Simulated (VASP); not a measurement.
# V (Im-3m) in VASP: a series of runs

Runs on V. Level: LDA. Tasks: single point.

Program: VASP 6.6.1. These are calculated values, not measurements. Logs are shortened: lines on timing, memory, paths and dates and some standing lists are left out, and cuts for length are marked.

## (1) The cell of the first run

Symmetry: Im-3m, No. 229, cubic system. The conventional cell has a = 3.029 Å, b = 3.029 Å, c = 3.029 Å, α = 90.00°, β = 90.00°, γ = 90.00°. Within 3.5 Å of V (site symmetry m-3m) lie 14 V at 2.62 to 3.03 Å.

## (2) Single point, LDA, collinear spin, ferromagnetic start

File INCAR:

```
  PREC = Accurate
  ENCUT = 500
  EDIFF = 1E-6
  ISMEAR = -1
  SIGMA = 0.3
  LREAL = False
  LASPH = True
  NELM = 200
  ALGO = Normal
  ISIF = 2
  LWAVE = False
  LCHARG = False
  ISPIN = 2
  MAGMOM = 1.5
  LORBIT = 11
  LMAXMIX = 4
  GGA = CA
  NBANDS = 16
  GGA_COMPAT = False
```

File KPOINTS:

```
regular mesh
0
Gamma
  11 11 11
```

File POSCAR:

```
V
1.0
   -1.5144000000      1.5144000000      1.5144000000
    1.5144000000     -1.5144000000      1.5144000000
    1.5144000000      1.5144000000     -1.5144000000
V
1
Direct
    0.0000000000      0.0000000000      0.0000000000
```

Potentials or basis: VASP PAW LDA potentials, release 64 (V_sv).

On the command line:

```
> cat potpaw_LDA.64/V_sv/POTCAR > POTCAR
> mpirun -np 1 vasp_std > vasp.out
```

OUTCAR:

```text
PREC = Accurate
   ENCUT = 500
   EDIFF = 1E-6
   ISMEAR = -1
   LREAL = False
   LASPH = True
   NELM = 200
   ISIF = 2
   ISPIN = 2
   LORBIT = 11
   GGA = CA

 ion  position               nearest neighbor table
   1  0.000  0.000  0.000-

  LATTYP: Found a body centered cubic cell.
 ALAT       =     3.0288000000

  Lattice vectors:

 A1 = (  -1.5144000000,   1.5144000000,   1.5144000000)
 A2 = (   1.5144000000,  -1.5144000000,   1.5144000000)
 A3 = (   1.5144000000,   1.5144000000,  -1.5144000000)

Analysis of symmetry for initial positions (statically):
=====================================================================
 Subroutine PRICEL returns:
 Original cell was already a primitive cell.

 Routine SETGRP: Setting up the symmetry group for a
 body centered cubic supercell.

 Subroutine GETGRP returns: Found 48 space group operations
 (whereof 48 operations were pure point group operations)
 out of a pool of 48 trial point group operations.

The static configuration has the point symmetry O_h .

Analysis of symmetry for dynamics (positions and initial velocities):
=====================================================================
 Subroutine PRICEL returns:
 Original cell was already a primitive cell.

 Routine SETGRP: Setting up the symmetry group for a
 body centered cubic supercell.

 Subroutine GETGRP returns: Found 48 space group operations
 (whereof 48 operations were pure point group operations)
 out of a pool of 48 trial point group operations.

The dynamic configuration has the point symmetry O_h .

Analysis of structural, dynamic, and magnetic symmetry:
=====================================================================
 Subroutine PRICEL returns:
 Original cell was already a primitive cell.

 Routine SETGRP: Setting up the symmetry group for a
 body centered cubic supercell.

 Subroutine GETGRP returns: Found 48 space group operations
 (whereof 48 operations were pure point group operations)
 out of a pool of 48 trial point group operations.

The overall configuration has the point symmetry O_h .

 Subroutine INISYM returns: Found 48 space group operations
 (whereof 48 operations are pure point group operations),
 and found     1 'primitive' translations

----------------------------------------------------------------------------------------

                                     Primitive cell

  volume of cell :      13.8925

  direct lattice vectors                    reciprocal lattice vectors
    -1.514400000  1.514400000  1.514400000     0.000000000  0.330163761  0.330163761
     1.514400000 -1.514400000  1.514400000     0.330163761  0.000000000  0.330163761
     1.514400000  1.514400000 -1.514400000     0.330163761  0.330163761  0.000000000

  length of vectors
     2.623017743  2.623017743  2.623017743     0.466922069  0.466922069  0.466922069

  position of ions in fractional coordinates (direct lattice)
     0.000000000  0.000000000  0.000000000

  ion indices of the primitive-cell ions
   primitive index   ion index
                 1           1

----------------------------------------------------------------------------------------

 KPOINTS: regular mesh

Automatic generation of k-mesh.
 Grid dimensions read from file:
 generate k-points for:   11   11   11

 Generating k-lattice:

  Cartesian coordinates                     Fractional coordinates (reciprocal lattice)
     0.000000000  0.030014887  0.030014887     0.090909091  0.000000000  0.000000000
     0.030014887  0.000000000  0.030014887     0.000000000  0.090909091  0.000000000
     0.030014887  0.030014887  0.000000000     0.000000000  0.000000000  0.090909091

  Length of vectors
     0.042447461  0.042447461  0.042447461

  Shift w.r.t. Gamma in fractional coordinates (k-lattice)
     0.000000000  0.000000000  0.000000000

 Subroutine IBZKPT returns following result:
 ===========================================

 Found     56 irreducible k-points:

 Following reciprocal coordinates:
            Coordinates               Weight
  0.000000  0.000000  0.000000      1.000000
  0.090909  0.000000  0.000000     12.000000
  0.181818  0.000000  0.000000     12.000000
  0.272727  0.000000  0.000000     12.000000
  0.363636  0.000000  0.000000     12.000000
  0.454545  0.000000  0.000000     12.000000
[... 16 lines left out ...]
  0.272727  0.181818  0.090909     48.000000
  0.363636  0.181818  0.090909     24.000000
 [... further k-points ...]
   k-points           NKPTS =     56   k-points in BZ     NKDIM =     56   number of bands    NBANDS=     16
   number of dos      NEDOS =    301   number of ions     NIONS =      1
   total plane-waves  NPLWV =   8000
   dimension x,y,z NGX =    20 NGY =   20 NGZ =   20
   dimension x,y,z NGXF=    40 NGYF=   40 NGZF=   40
   ions per type =               1
   NGX,Y,Z   is equivalent  to a cutoff of  12.68, 12.68, 12.68 a.u.
   NGXF,Y,Z  is equivalent  to a cutoff of  25.35, 25.35, 25.35 a.u.
 SYSTEM =  unknown system
   PREC   = accura    normal or accurate (medium, high low for compatibility)
   ISTART =      0    job   : 0-new  1-cont  2-samecut
   ICHARG =      2    charge: 1-file 2-atom 10-const
   ISPIN  =      2    spin polarized calculation?
   LNONCOLLINEAR =      F non collinear calculations
   LSORBIT =      F    spin-orbit coupling
   LASPH  =      T    aspherical Exc in radial PAW
   ENCUT  =  500.0 eV  36.75 Ry    6.06 a.u.   4.78  4.78  4.78*2*pi/ulx,y,z
   NELM   =    200;   NELMIN=  2; NELMDL= -5     # of ELM steps
   EDIFF  = 0.1E-05   stopping-criterion for ELM
   LREAL  =      F    real-space projection
   EDIFFG = 0.1E-04   stopping-criterion for IOM
   NSW    =      0    number of steps for IOM
   IBRION =     -1    ionic relax: 0-MD 1-quasi-New 2-CG
   NFREE  =      0    steps in history (QN), initial steepest desc. (CG)
   ISIF   =      2    stress and relaxation
   ISYM   =      2    0-nonsym 1-usesym 2-fastsym
   POTIM  = 0.5000    time-step for ionic-motion
   TEBEG  =    0.0;   TEEND  =   0.0 temperature during run
   PSTRESS=    0.0 pullay stress
   NELECT =      13.0000    total number of electrons
   NUPDOWN=      -1.0000    fix difference up-down
   EMIN   =  10.00;   EMAX   =-10.00  energy-range for DOS
   EFERMI =   0.00;   METHOD = LEGACY
   ISMEAR =    -1;   SIGMA  =   0.30  broadening in eV -4-tet -1-fermi 0-gaus
   EFERMI_NEDOS =   21; number of points for ismear=-14 and -15
   IALGO  =     38    algorithm
   IMIX   =      4    mixing-type and parameters
     AMIX     =   0.40;   BMIX     =  1.00
     AMIX_MAG =   1.60;   BMIX_MAG =  1.00
  volume/ion in A,a.u.               =      13.89        93.75
  Fermi-wavevector in a.u.,A,eV,Ry     =   1.601261  3.025944 34.885821  2.564036
  Thomas-Fermi vector in A             =   2.698267
   LORBIT       =     11    0 simple, 1 ext, 2 COOP (PROOUT), +10 PAW based schemes
   GGA     = CA    functional components
   LHFCALC =     F    Hartree Fock is set to
   AEXX    =    0.0000 exact exchange contribution
   IVDW    =     0    specifies the selected vdW correction
   LEPSILON=     F    determine dielectric tensor
   LRPA    =     F    only Hartree local field effects (RPA)
 spin polarized calculation
  energy-cutoff  :      500.00
  volume of cell :       13.89
 maximum number of plane-waves:       370
   NGX =  9   NGY =  9   NGZ =  9

 number of electron      12.9999997 magnetization      -0.0058843

 number of electron      12.9999997 magnetization       0.0004751

 Free energy of the ion-electron system (eV)
  ---------------------------------------------------
  ext. energy  EPLUGINS =         0.00000000
  ---------------------------------------------------
  free energy    TOTEN  =       -10.10642685 eV

  energy without entropy =       -9.67737534  energy(sigma->0) =       -9.89190110

 E-fermi :   9.2386     XC(G=0): -13.0542

 val. band max:        9.2305603960   @ k =  -0.1818   0.1818   0.0909
 cond. band min:       9.2727185782   @ k =   0.0909   0.0909   0.0000
 fundamental gap:      0.0421581822
 Fermi energy:         9.2385646702

 spin component 1

 k-point     1 :       0.0000    0.0000    0.0000
  band No.  band energies     occupation
      1     -53.8553      1.00000
      2     -27.6103      1.00000
      3     -27.6103      1.00000
      4     -27.6103      1.00000
      5       2.6541      1.00000
      6       9.5077      0.28963
[... 8 lines left out ...]
     15      36.2444      0.00000
     16      40.1173      0.00000

 k-point     2 :       0.0909    0.0000    0.0000
  band No.  band energies     occupation
      1     -53.8408      1.00000
      2     -27.6798      1.00000
      3     -27.6316      1.00000
      4     -27.6106      1.00000
      5       2.9769      1.00000
      6       9.3744      0.38872
[... 8 lines left out ...]
     15      36.5905      0.00000
     16      37.4618      0.00000

 k-point     3 :       0.1818    0.0000    0.0000
  band No.  band energies     occupation
      1     -53.8018      1.00000
      2     -27.8643      1.00000
      3     -27.6887      1.00000
      4     -27.6118      1.00000
      5       3.8706      1.00000
      6       9.0326      0.66523
[... 8 lines left out ...]
     15      34.9505      0.00000
     16      35.4658      0.00000

 k-point     4 :       0.2727    0.0000    0.0000
  band No.  band energies     occupation
      1     -53.7503      1.00000
      2     -28.1007      1.00000
      3     -27.7628      1.00000
      4     -27.6135      1.00000
      5       5.0473      1.00000
      6       8.6155      0.88863
[... 8 lines left out ...]
     15      34.8202      0.00000
     16      36.4278      0.00000
[... 324 lines left out ...]
 k-point    22 :       0.1818    0.1818    0.0909
  band No.  band energies     occupation
      1     -53.6990      1.00000
      2     -28.2583      1.00000
      3     -27.8191      1.00000
      4     -27.7189      1.00000
      5       6.6705      0.99981
      6       8.1217      0.97641
[... 8 lines left out ...]
     15      38.2915      0.00000
     16      39.5186      0.00000

 k-point    23 :       0.2727    0.1818    0.0909
  band No.  band energies     occupation
      1     -53.6710      1.00000
      2     -28.2984      1.00000
      3     -27.9296      1.00000
      4     -27.7390      1.00000
      5       7.1349      0.99910
      6       7.9555      0.98630
[... 8 lines left out ...]
     15      38.1629      0.00000
     16      40.5043      0.00000

 k-point    24 :       0.3636    0.1818    0.0909
  band No.  band energies     occupation
      1     -53.6606      1.00000
      2     -28.3008      1.00000
      3     -27.9854      1.00000
      4     -27.7446      1.00000
      5       7.1211      0.99914
      6       7.9069      0.98833
[... 8 lines left out ...]
     15      38.0758      0.00000
     16      40.5981      0.00000

 [... further k-points ...]

 spin component 2

 k-point     1 :       0.0000    0.0000    0.0000
  band No.  band energies     occupation
      1     -53.8550      1.00000
      2     -27.6100      1.00000
      3     -27.6100      1.00000
      4     -27.6100      1.00000
      5       2.6543      1.00000
      6       9.5080      0.28944
[... 8 lines left out ...]
     15      36.2448      0.00000
     16      40.1175      0.00000

 k-point     2 :       0.0909    0.0000    0.0000
  band No.  band energies     occupation
      1     -53.8405      1.00000
      2     -27.6795      1.00000
      3     -27.6313      1.00000
      4     -27.6103      1.00000
      5       2.9771      1.00000
      6       9.3746      0.38851
[... 8 lines left out ...]
     15      36.5909      0.00000
     16      37.4620      0.00000

 k-point     3 :       0.1818    0.0000    0.0000
  band No.  band energies     occupation
      1     -53.8015      1.00000
      2     -27.8640      1.00000
      3     -27.6884      1.00000
      4     -27.6115      1.00000
      5       3.8708      1.00000
      6       9.0328      0.66503
[... 8 lines left out ...]
     15      34.9508      0.00000
     16      35.4661      0.00000

 k-point     4 :       0.2727    0.0000    0.0000
  band No.  band energies     occupation
      1     -53.7500      1.00000
      2     -28.1004      1.00000
      3     -27.7625      1.00000
      4     -27.6132      1.00000
      5       5.0476      1.00000
      6       8.6158      0.88855
[... 8 lines left out ...]
     15      34.8205      0.00000
     16      36.4281      0.00000
[... 324 lines left out ...]
 k-point    22 :       0.1818    0.1818    0.0909
  band No.  band energies     occupation
      1     -53.6986      1.00000
      2     -28.2580      1.00000
      3     -27.8188      1.00000
      4     -27.7186      1.00000
      5       6.6708      0.99981
      6       8.1219      0.97639
[... 8 lines left out ...]
     15      38.2918      0.00000
     16      39.5188      0.00000

 k-point    23 :       0.2727    0.1818    0.0909
  band No.  band energies     occupation
      1     -53.6707      1.00000
      2     -28.2981      1.00000
      3     -27.9293      1.00000
      4     -27.7387      1.00000
      5       7.1352      0.99910
      6       7.9558      0.98629
[... 8 lines left out ...]
     15      38.1631      0.00000
     16      40.5045      0.00000

 k-point    24 :       0.3636    0.1818    0.0909
  band No.  band energies     occupation
      1     -53.6603      1.00000
      2     -28.3005      1.00000
      3     -27.9851      1.00000
      4     -27.7443      1.00000
      5       7.1213      0.99914
      6       7.9072      0.98832
[... 8 lines left out ...]
     15      38.0761      0.00000
     16      40.5984      0.00000

 [... further k-points ...]
[... 5 lines left out ...]
  --------------------------------------------------------------------------------------
  -------------------------------------------------------------------------------------
  Total       -1.2788436     -1.2788436     -1.2788436     -0.0000000     -0.0000000     -0.0000000
  in kB     -147.4844516   -147.4844516   -147.4844516     -0.0000000     -0.0000000     -0.0000000
  external PRESSURE =    -147.4844516 kB  Pullay stress =       0.0000000 kB

 VOLUME and BASIS-vectors are now :
 -----------------------------------------------------------------------------
  energy-cutoff  :      500.00
  volume of cell :       13.89
      direct lattice vectors                 reciprocal lattice vectors
    -1.514400000  1.514400000  1.514400000     0.000000000  0.330163761  0.330163761
     1.514400000 -1.514400000  1.514400000     0.330163761  0.000000000  0.330163761
     1.514400000  1.514400000 -1.514400000     0.330163761  0.330163761  0.000000000

 POSITION                                       TOTAL-FORCE (eV/Angst)
 -----------------------------------------------------------------------------------
      0.00000      0.00000      0.00000         0.000000      0.000000      0.000000
 -----------------------------------------------------------------------------------
    total drift:                                0.000000     -0.000000      0.000000

  FREE ENERGIE OF THE ION-ELECTRON SYSTEM (eV)
  ---------------------------------------------------
  free  energy   TOTEN  =       -10.1064268547 eV

  energy  without entropy=       -9.6773753394  energy(sigma->0) =       -9.89190110

 total charge

# of ion       s       p       d       tot
------------------------------------------
    1        2.336   6.209   3.083  11.628

 magnetization (x)

# of ion       s       p       d       tot
------------------------------------------
    1        0.000   0.000   0.000   0.000
```

Wall time 17 s (1 thread of Intel Xeon 8481C, shared host); peak memory 0.13 GiB.

Results:

```yaml
Free_energy: -10.1064 eV
Pressure: -14.7 GPa
Net_moment: 0.00 μB per cell
Valence_electrons_inside_the_program's_atomic_spheres: V 11.63
```

Levels at points of the mesh, in eV from the Fermi level:
Spin up:
```tsv
k point	band 4	band 5	band 6	band 7	band 8	band 9	band 10	band 11
(0.00, 0.00, 0.00)	-36.85	-6.58	0.27	0.27	0.27	2.19	2.19	20.17
```
Spin down:
| k point | band 4 | band 5 | band 6 | band 7 | band 8 | band 9 | band 10 | band 11 |
| --- | --- | --- | --- | --- | --- | --- | --- | --- |
| (0.00, 0.00, 0.00) | -36.85 | -6.58 | 0.27 | 0.27 | 0.27 | 2.19 | 2.19 | 20.17 |

Caveat: the cell stands under tension; so wide a smearing shifts energies and pressures; the moments typed at the start vanished in this run.

(Part 1 of 2 ends here.)
